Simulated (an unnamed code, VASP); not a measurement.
## One calculation of CdS, two programs

```
CELL_PARAMETERS angstrom
0.00000 2.96334 2.96334
2.96334 0.00000 2.96334
2.96334 2.96334 0.00000
ATOMIC_POSITIONS crystal
Cd 0.00000 0.00000 0.00000
S 0.25000 0.25000 0.25000
```

Alike in both runs: functional PBE; k mesh 8 × 8 × 8; occupations gaussian, width 0.02 eV; no spin polarisation.

The unnamed code relaxed the structure, and its values are those at the end. VASP's run is a single point on that final structure, the one shown.

```csv
,VASP,unnamed code
version,VASP 6.6.1,unnamed code
potentials or method,"VASP PAW PBE potentials, release 64 (Cd, S)","scalar-relativistic, plane waves, PAW"
plane-wave cutoff (eV),500,420
valence electrons in the cell,18,26
```

```csv
,VASP,unnamed code,unnamed code less VASP
gap on the k mesh at the Fermi level (eV),1.04,1.04,-0.002
least direct gap on the mesh (eV),1.04,1.04,-0.002
pressure (GPa),0.3,0.0,-0.28
```

VASP's potentials hold 18 valence electrons a cell and the unnamed code's 26, so a difference there can come from the potentials and not from the codes.

How long it took:

|  | unnamed code | VASP |
| --- | --- | --- |
| wall time | 3.3 s | not given |
| run on | 4 threads | 1 core |
| processor | Arm Neoverse V1 | Intel Xeon 8259CL |
| launch command | `dft run input.yaml --threads 4 --pin off --max-ram 10240MiB --backend cpu --events-out ev --progress --plain --runs-dir out` | `mpirun -np 1 vasp_std > vasp.out` |

Each time is that of a single run on a host shared with other jobs, which can slow it. The unnamed code's time covers its whole relaxation, of 4 steps. The unnamed code was a development build.
